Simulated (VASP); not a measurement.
# Be5Te2 (P-3m1) in VASP: a series of runs, part 2 of 2

VASP 6.6.1. Earlier steps stand in the parts before.

### Step 3. Single point, PBE

This run uses another cell than the first one, of 17.18 Å³/atom.

The input, INCAR:

```
PREC = Accurate
ENCUT = 600
EDIFF = 1E-6
ISMEAR = 0
SIGMA = 0.1
LREAL = F
LASPH = T
NELM = 120
ALGO = Normal
ISIF = 2
LWAVE = F
LCHARG = F
GGA = PE
NBANDS = 20
GGA_COMPAT = F
```

The input, KPOINTS:

```
regular mesh
0
Gamma
  6 6 2
```

The input, POSCAR:

```
Be5Te2
1.0
    3.8440248560      0.0000000000      0.0000000000
   -1.9220124280      3.3290231781      0.0000000000
    0.0000000000      0.0000000000      9.3955733892
Be Te
5 2
Direct
    0.0000000000      0.0000000000      0.0000000000
    0.6666666667      0.3333333333      0.9895842977
    0.3333333333      0.6666666667      0.0104157023
    0.6666666667      0.3333333333      0.4166758922
    0.3333333333      0.6666666667      0.5833241078
    0.3333333333      0.6666666667      0.3117091584
    0.6666666667      0.3333333333      0.6882908416
```

Potentials or basis: VASP PAW PBE potentials, release 64 (Be, Te).

Started as:

```sh
$ cat potpaw_PBE.64/Be/POTCAR potpaw_PBE.64/Te/POTCAR > POTCAR
$ mpirun -np 1 vasp_std > vasp.out
```

OUTCAR:

```text
PREC = Accurate
   ENCUT = 600
   EDIFF = 1E-6
   ISMEAR = 0
   LREAL = F
   LASPH = T
   NELM = 120
   ISIF = 2
   GGA = PE

 ion  position               nearest neighbor table
   1  0.000  0.000  0.000-   2 2.22   3 2.22   2 2.22   3 2.22   2 2.22   3 2.22
   2  0.667  0.333  0.990-   1 2.22   1 2.22   1 2.22   3 2.23   3 2.23   3 2.23   7 2.83
   3  0.333  0.667  0.010-   1 2.22   1 2.22   1 2.22   2 2.23   2 2.23   2 2.23   6 2.83
   4  0.667  0.333  0.417-   6 2.43   6 2.43   6 2.43   7 2.55
   5  0.333  0.667  0.583-   7 2.43   7 2.43   7 2.43   6 2.55
   6  0.333  0.667  0.312-   4 2.43   4 2.43   4 2.43   5 2.55   3 2.83
   7  0.667  0.333  0.688-   5 2.43   5 2.43   5 2.43   4 2.55   2 2.83

  LATTYP: Found a hexagonal cell.
 ALAT       =     3.8440248560
 C/A-ratio  =     2.4442020385

  Lattice vectors:

 A1 = (   3.8440248560,   0.0000000000,   0.0000000000)
 A2 = (  -1.9220124280,   3.3290231781,   0.0000000000)
 A3 = (   0.0000000000,   0.0000000000,   9.3955733892)

Analysis of symmetry for initial positions (statically):
=====================================================================
 Subroutine PRICEL returns:
[... 177 lines left out ...]

 k-point     1 :       0.0000    0.0000    0.0000
  band No.  band energies     occupation
      1      -7.9267      2.00000
      2      -7.1383      2.00000
      3      -1.9063      2.00000
      4       0.8079      2.00000
      5       1.4346      2.00000
      6       3.6175      2.00000
[... 311 lines left out ...]
     19      11.5389      0.00000
     20      11.5389      0.00000

------------------------ aborting loop because EDIFF is reached ----------------------------------------

  FORCE on cell =-STRESS in cart. coord.  units (eV):
  Direction    XX          YY          ZZ          XY          YZ          ZX
  --------------------------------------------------------------------------------------
  -------------------------------------------------------------------------------------
  Total       -0.2469905     -0.2469905      1.0948633      0.0000000      0.0000000      0.0000000
  in kB       -3.2912780     -3.2912780     14.5896263      0.0000000      0.0000000      0.0000000
  external PRESSURE =       2.6690234 kB  Pullay stress =       0.0000000 kB

 VOLUME and BASIS-vectors are now :
 -----------------------------------------------------------------------------
  energy-cutoff  :      600.00
  volume of cell :      120.23
      direct lattice vectors                 reciprocal lattice vectors
     3.844024856  0.000000000  0.000000000     0.260143999  0.150194208  0.000000000
    -1.922012428  3.329023178  0.000000000     0.000000000  0.300388416  0.000000000
     0.000000000  0.000000000  9.395573389     0.000000000  0.000000000  0.106433100

 POSITION                                       TOTAL-FORCE (eV/Angst)
 -----------------------------------------------------------------------------------
      0.00000      0.00000      0.00000        -0.000000      0.000000      0.000000
      1.92201      1.10967      9.29771        -0.000000     -0.000000      0.011935
     -0.00000      2.21935      0.09786         0.000000      0.000000     -0.011935
      1.92201      1.10967      3.91491        -0.000000     -0.000000     -0.036542
     -0.00000      2.21935      5.48066         0.000000      0.000000      0.036542
     -0.00000      2.21935      2.92869         0.000000      0.000000     -0.029569
      1.92201      1.10967      6.46689         0.000000     -0.000000      0.029569
 -----------------------------------------------------------------------------------
    total drift:                                0.000000      0.000000     -0.000000

  FREE ENERGIE OF THE ION-ELECTRON SYSTEM (eV)
  ---------------------------------------------------
  free  energy   TOTEN  =       -23.8047089487 eV

  energy  without entropy=      -23.7983052634  energy(sigma->0) =      -23.80150711
```

stdout:

```text
POSCAR found type information on POSCAR BeTe
 POSCAR found :  2 types and       7 ions
 scaLAPACK will be used
 LDA part: xc-table for (Slater+PW92), standard interpolation
 POSCAR, INCAR and KPOINTS ok, starting setup
 FFT: planning ... GRIDC
 FFT: planning ... GRID_SOFT
 FFT: planning ... GRID
 WAVECAR not read
 entering main loop
```

It took 56 s on 1 thread of Intel Xeon 8481C, shared host; peak memory 0.29 GiB.

Results:

- Free energy: -23.8047 eV
- Pressure: 0.3 GPa
- Largest force: 0.037 eV/Å
- Band gap on the k mesh: zero (bands 11 and 12 overlap by 1.93 eV)

Forces on the atoms (eV/Å):
```
Be   0.000  0.000  0.000
Be   0.000  0.000  0.012
Be   0.000  0.000 -0.012
Be   0.000  0.000 -0.037
Be   0.000  0.000  0.037
Te   0.000  0.000 -0.030
Te   0.000  0.000  0.030
```

Caveat: spin-orbit coupling is left out, which moves the levels of the heavy elements.

### Step 4. Relaxation of cell and atoms, PBE

This run uses another cell than the first one, of 15.56 Å³/atom.

The input, INCAR:

```
  ALGO = Normal
  EDIFF = 1E-7
  EDIFFG = -0.08
  ENCUT = 600
  GGA = PE
  GGA_COMPAT = False
  IBRION = 2
  ISIF = 3
  ISMEAR = 0
  LASPH = True
  LCHARG = False
  LREAL = False
  LWAVE = False
  NELM = 120
  NELMIN = 4
  NSW = 36
  PREC = Accurate
  SIGMA = 0.2
```

The input, KPOINTS:

```
k-points
0
Gamma
  5 5 2
```

The input, POSCAR:

```
Be5Te2
1.0
    3.9707693100      0.0000000000      0.0000000000
   -1.9853846600      3.4387871000      0.0000000000
    0.0000000000      0.0000000000      7.9778396500
Be Te
5 2
Direct
    0.5000000000      0.0000000000      0.0000000000
    0.0000000000      0.5000000000      0.0000000000
    0.5000000000      0.5000000000      0.0000000000
    0.3333333300      0.6666666700      0.4401275900
    0.6666666700      0.3333333300      0.5598724100
    0.0000000000      0.0000000000      0.1573909300
    0.0000000000      0.0000000000      0.8426090700
```

Potentials or basis: VASP PAW PBE potentials, release 64 (Be, Te).

Started as:

```sh
$ cat potpaw_PBE.64/Be/POTCAR potpaw_PBE.64/Te/POTCAR > POTCAR
$ mpirun -np 1 vasp_std > vasp.out
```

OUTCAR:

```text
EDIFF = 1E-7
   EDIFFG = -0.08
   ENCUT = 600
   GGA = PE
   IBRION = 2
   ISIF = 3
   ISMEAR = 0
   LASPH = True
   LREAL = False
   NELM = 120
   NELMIN = 4
   NSW = 36
   PREC = Accurate

 ion  position               nearest neighbor table
   1  0.500  0.000  0.000-   2 1.99   2 1.99   3 1.99   3 1.99   6 2.35   6 2.35   7 2.35   7 2.35

   2  0.000  0.500  0.000-   3 1.99   3 1.99   1 1.99   1 1.99   6 2.35   7 2.35   6 2.35   7 2.35

   3  0.500  0.500  0.000-   2 1.99   2 1.99   1 1.99   1 1.99   6 2.35   7 2.35   6 2.35   7 2.35

   4  0.333  0.667  0.440-
   5  0.667  0.333  0.560-
   6  0.000  0.000  0.157-   1 2.35   1 2.35   3 2.35   3 2.35   2 2.35   2 2.35   7 2.51
   7  0.000  0.000  0.843-   1 2.35   1 2.35   3 2.35   3 2.35   2 2.35   2 2.35   6 2.51

  LATTYP: Found a hexagonal cell.
 ALAT       =     3.9707693100
 C/A-ratio  =     2.0091420647

  Lattice vectors:

 A1 = (   3.9707693100,   0.0000000000,   0.0000000000)
 A2 = (  -1.9853846600,   3.4387871000,   0.0000000000)
 A3 = (   0.0000000000,   0.0000000000,   7.9778396500)

Analysis of symmetry for initial positions (statically):
=====================================================================
 Subroutine PRICEL returns:
 Original cell was already a primitive cell.

 Routine SETGRP: Setting up the symmetry group for a
 hexagonal supercell.

 Subroutine GETGRP returns: Found 12 space group operations
 (whereof 12 operations were pure point group operations)
 out of a pool of 24 trial point group operations.

The static configuration has the point symmetry D_3d.

Analysis of symmetry for dynamics (positions and initial velocities):
=====================================================================
 Subroutine PRICEL returns:
 Original cell was already a primitive cell.

 Routine SETGRP: Setting up the symmetry group for a
 hexagonal supercell.

 Subroutine GETGRP returns: Found 12 space group operations
 (whereof 12 operations were pure point group operations)
 out of a pool of 24 trial point group operations.

The dynamic configuration has the point symmetry D_3d.

 Subroutine INISYM returns: Found 12 space group operations
 (whereof 12 operations are pure point group operations),
 and found     1 'primitive' translations

----------------------------------------------------------------------------------------

                                     Primitive cell

  volume of cell :     108.9345

  direct lattice vectors                    reciprocal lattice vectors
     3.970769310  0.000000000  0.000000000     0.251840367  0.145400104  0.000000000
    -1.985384660  3.438787100  0.000000000     0.000000000  0.290800207  0.000000000
     0.000000000  0.000000000  7.977839650     0.000000000  0.000000000  0.125347217

  length of vectors
     3.970769310  3.970769317  7.977839650     0.290800207  0.290800207  0.125347217

  position of ions in fractional coordinates (direct lattice)
     0.500000000  0.000000000  0.000000000
     1.000000000  0.500000000  0.000000000
     0.500000000  0.500000000  0.000000000
     0.333333330  0.666666670  0.440127590
     0.666666670  0.333333330  0.559872410
     0.000000000  0.000000000  0.157390930
     0.000000000  0.000000000  0.842609070

  ion indices of the primitive-cell ions
   primitive index   ion index
                 1           1
                 2           2
                 3           3
                 4           4
                 5           5
[... 62 lines left out ...]
   NSW    =     36    number of steps for IOM
   IBRION =      2    ionic relax: 0-MD 1-quasi-New 2-CG
   NFREE  =      1    steps in history (QN), initial steepest desc. (CG)
   ISIF   =      3    stress and relaxation
   ISYM   =      2    0-nonsym 1-usesym 2-fastsym
   POTIM  = 0.5000    time-step for ionic-motion
   TEBEG  =    0.0;   TEEND  =   0.0 temperature during run
   PSTRESS=    0.0 pullay stress
   NELECT =      22.0000    total number of electrons
   NUPDOWN=      -1.0000    fix difference up-down
   EMIN   =  10.00;   EMAX   =-10.00  energy-range for DOS
   EFERMI =   0.00;   METHOD = LEGACY
   ISMEAR =     0;   SIGMA  =   0.20  broadening in eV -4-tet -1-fermi 0-gaus
   EFERMI_NEDOS =   21; number of points for ismear=-14 and -15
   IALGO  =     38    algorithm
   IMIX   =      4    mixing-type and parameters
     AMIX     =   0.40;   BMIX     =  1.00
     AMIX_MAG =   1.60;   BMIX_MAG =  1.00
  volume/ion in A,a.u.               =      15.56       105.02
  Fermi-wavevector in a.u.,A,eV,Ry     =   0.960492  1.815068 12.551998  0.922546
  Thomas-Fermi vector in A             =   2.089782
   LORBIT       =      0    0 simple, 1 ext, 2 COOP (PROOUT), +10 PAW based schemes
   GGA     = PE    functional components
   LHFCALC =     F    Hartree Fock is set to
   AEXX    =    0.0000 exact exchange contribution
   IVDW    =     0    specifies the selected vdW correction
   LEPSILON=     F    determine dielectric tensor
   LRPA    =     F    only Hartree local field effects (RPA)
 conjugate gradient relaxation of ions
 non-spin polarized calculation
 Gauss-broadening in eV      SIGMA  =   0.20
  energy-cutoff  :      600.00
  volume of cell :      108.93
 maximum number of plane-waves:      3652
 NGX is ok and might be reduce to    32

--------------------------------------- Ionic step        1  -------------------------------------------

 number of electron      21.9999998 magnetization

 Free energy of the ion-electron system (eV)
  ---------------------------------------------------
  ext. energy  EPLUGINS =         0.00000000
  ---------------------------------------------------
  free energy    TOTEN  =       -15.55951317 eV

  energy without entropy =      -15.49663719  energy(sigma->0) =      -15.52807518

------------------------ aborting loop because EDIFF is reached ----------------------------------------

  FORCE on cell =-STRESS in cart. coord.  units (eV):
  Direction    XX          YY          ZZ          XY          YZ          ZX
  --------------------------------------------------------------------------------------
  -------------------------------------------------------------------------------------
  Total       13.4950705     13.4950705     27.1139764     -0.0000000     -0.0000000     -0.0000000
  in kB      198.4817089    198.4817095    398.7847549     -0.0000003     -0.0000000     -0.0000000
  external PRESSURE =     265.2493911 kB  Pullay stress =       0.0000000 kB
[... 28 lines left out ...]
--------------------------------------- Ionic step        2  -------------------------------------------

 number of electron      21.9999998 magnetization

 E-fermi :   3.1115     XC(G=0):  -8.5381

 val. band max:        2.9372288390   @ k =   0.4000   0.2000   0.5000
 cond. band min:       3.2402947005   @ k =   0.4000   0.0000   0.5000
 fundamental gap:      0.3030658614
 Fermi energy:         3.1115120202

 k-point     1 :       0.0000    0.0000    0.0000
  band No.  band energies     occupation
      1      -8.0883      2.00000
      2      -7.6942      2.00000
      3      -3.0559      2.00000
      4      -0.4591      2.00000
      5       0.2817      2.00000
      6       1.6393      2.00000
      7       1.8219      2.00000
      8       1.8219      2.00000
      9       2.8442      1.94129
     10       2.8442      1.94129
     11       4.1797      0.00000
     12       4.2243      0.00000
     13       5.2989      0.00000
     14       5.2989      0.00000
[... 236 lines left out ...]
  FREE ENERGIE OF THE ION-ELECTRON SYSTEM (eV)
  ---------------------------------------------------
  free  energy   TOTEN  =       -20.6419429381 eV

  energy  without entropy=      -20.6130025969  energy(sigma->0) =      -20.62747277

[... ionic steps 4 to 11 ...]

--------------------------------------- Ionic step       12  -------------------------------------------

 number of electron      22.0000000 magnetization

------------------------ aborting loop because EDIFF is reached ----------------------------------------
[... 77 lines left out ...]
--------------------------------------- Ionic step       14  -------------------------------------------

 number of electron      22.0000001 magnetization

 Free energy of the ion-electron system (eV)
  ---------------------------------------------------
  ext. energy  EPLUGINS =         0.00000000
  ---------------------------------------------------
  free energy    TOTEN  =       -21.45754075 eV

  energy without entropy =      -21.41364581  energy(sigma->0) =      -21.43559328

 E-fermi :   6.3610     XC(G=0):  -9.7633

 val. band max:        6.2831210365   @ k =   0.4000   0.2000   0.5000
 cond. band min:       6.4471019837   @ k =   0.4000   0.0000   0.0000
 fundamental gap:      0.1639809472
 Fermi energy:         6.3610302804

 k-point     1 :       0.0000    0.0000    0.0000
  band No.  band energies     occupation
      1      -6.7428      2.00000
      2      -5.7895      2.00000
      3      -1.4558      2.00000
      4       3.0975      2.00000
      5       3.7176      2.00000
      6       3.7646      2.00000
      7       3.7646      2.00000
      8       4.2895      2.00000
      9       5.5054      2.00000
     10       5.5054      2.00000
     11       7.8074      0.00000
     12       7.8074      0.00000
     13       7.8597      0.00000
     14       8.0992      0.00000
[... 195 lines left out ...]
  FREE ENERGIE OF THE ION-ELECTRON SYSTEM (eV)
  ---------------------------------------------------
  free  energy   TOTEN  =       -21.4575407485 eV

  energy  without entropy=      -21.4136458056  energy(sigma->0) =      -21.43559328

 reached required accuracy - stopping structural energy minimisation
```

Wall time 6.6 min (1 thread of Intel Xeon 8481C, shared host); peak memory 0.26 GiB.

Results:

* Free energy: -21.4575 eV
* Relaxed volume: 15.84 Å³/atom
* Relaxed cell: a = 4.060 Å, b = 4.060 Å, c = 7.769 Å, α = 90.00°, β = 90.00°, γ = 120.00°
* Space group after relaxing (to 0.1 Å): P-3m1 (No. 164)
* Energy gained by relaxing: 842.6 meV/atom
* Ionic steps: 14
* Pressure after relaxing: 0.1 GPa
* Largest force after relaxing: 0.024 eV/Å
* Band gap on the k mesh: zero (bands 11 and 12 overlap by 1.71 eV)

Forces in eV/Å, atoms in the order of the input:
```
Be   0.000  0.000  0.000
Be   0.000  0.000  0.000
Be   0.000  0.000  0.000
Be   0.000  0.000  0.011
Be   0.000  0.000 -0.011
Te   0.000  0.000  0.024
Te   0.000  0.000 -0.024
```

The path:
```csv
step,energy change (eV),largest force (eV/Å),pressure (GPa),volume (Å³)
1,0.0000,11.9222,26.52,108.93
2,-3.9265,0.4863,-9.55,154.46
3,-5.0824,0.5467,-4.59,133.62
4,-5.0948,0.6939,-4.15,132.62
5,-5.0996,0.9227,-3.49,131.24
6,-5.2897,0.8623,-1.93,124.81
7,-5.4224,0.8786,1.57,114.61
8,-5.5732,0.8360,1.69,112.48
9,-5.8258,0.3248,3.44,106.07
10,-5.8926,0.1392,0.54,110.40
11,-5.8955,0.0962,-0.19,111.62
12,-5.8955,0.1001,-0.12,111.51
13,-5.8966,0.0810,-0.07,111.35
14,-5.8980,0.0242,0.09,110.88
```

Final structure:
```
Be Te
1.0
     4.05958    0.00000    0.00000
    -2.02979    3.51570    0.00000
     0.00000    0.00000    7.76877
Be Te
5 2
Direct
  0.50000 0.00000 0.00000
  0.00000 0.50000 0.00000
  0.50000 0.50000 0.00000
  0.33333 0.66667 0.44565
  0.66667 0.33333 0.55435
  0.00000 0.00000 0.24377
  0.00000 0.00000 0.75623
```

Caveat: the k points lie up to 0.40 Å⁻¹ apart in the final cell, too coarse for converged energies and pressures of a metal; spin-orbit coupling is left out, which moves the levels of the heavy elements.

### Step 5. The runs side by side

| task | cell | k mesh | smearing | gap on the mesh (eV) | pressure (GPa) | largest force (eV/Å) |
| --- | --- | --- | --- | --- | --- | --- |
| single point | a = 3.925, b = 3.925, c = 11.098 Å, angles 90.0, 90.0, 120.0°, 7 atoms, atomic positions A | 5 × 5 × 2 | gaussian 0.2 eV | none | 0.3 | 0.03 |
| single point | a = 3.844, b = 3.844, c = 9.396 Å, angles 90.0, 90.0, 120.0°, 7 atoms, atomic positions B | 6 × 6 × 2 | gaussian 0.1 eV | none | 0.3 | 0.04 |
| relaxation of cell and atoms | relaxed from a = 3.971, b = 3.971, c = 7.978 Å, angles 90.0, 90.0, 120.0°, 7 atoms, atomic positions C | 5 × 5 × 2 | gaussian 0.2 eV | none | 0.1 | 0.02 |

Alike in all rows: level PBE; potentials or basis VASP PAW PBE potentials, release 64 (Be, Te); no spin polarisation; cutoff (eV) 600.

Caveats: some runs use coarse meshes; spin-orbit coupling is left out, which moves the levels of the heavy elements; semilocal functionals underestimate gaps, and a narrow one can read as zero (at least some runs).

Absolute energies hang on the potentials; compare differences alone.

The gap in the log of VASP goes by the Fermi energy; the results here count the filled bands.